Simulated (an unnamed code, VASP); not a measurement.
## MgSe in VASP and in the unnamed code

```xyz
2
Lattice="0.0000 2.9689 2.9689 2.9689 0.0000 2.9689 2.9689 2.9689 0.0000" Properties=species:S:1:pos:R:3 pbc="T T T"
Mg    0.0000    0.0000    0.0000
Se    1.4845    1.4845    1.4845
```

Alike in both runs: task single point; functional PBE; k mesh 4 × 4 × 4; no spin polarisation.

|  | VASP | unnamed code |
| --- | --- | --- |
| version | VASP 6.6.1 | unnamed code |
| potentials or method | VASP PAW PBE potentials, release 64 (Mg, Se) | scalar-relativistic, plane waves, PAW |
| plane-wave cutoff (eV) | 600 | 420 |
| occupations | fermi-dirac, width 0.051704 eV | fermi-dirac |
| valence electrons in the cell | 8 | 26 |

The unnamed code gave:

```
gap on the k mesh at the Fermi level (eV) : 2.66
least direct gap on the mesh (eV)         : 2.66
pressure (GPa)                            : 1.5
```

Question: What did VASP give for the same quantities?

Answer: gap on the k mesh at the Fermi level (eV): 2.65; least direct gap on the mesh (eV): 2.65; pressure (GPa): 1.4.

VASP's potentials hold 8 valence electrons a cell and the unnamed code's 26, so a difference there can come from the potentials and not from the codes.

The k mesh is coarse, so the values compare programs but aren't converged.

Cost of the runs:

|  | VASP | unnamed code |
| --- | --- | --- |
| wall time | not given | 3.1 s |
| run on | 1 core | 1 thread |
| processor | AMD EPYC 7R13 (Zen 3) | not recorded |
| launch command | `mpirun -np 1 vasp_std > vasp.out` | `dft run input.yaml --threads 1 --pin off --max-ram 1331MiB --backend cpu --events-out ev --progress --plain --runs-dir out` |

Each run was timed once on a host shared with other jobs, which can slow it. A time includes anything else that the run computed. The unnamed code was a development build.
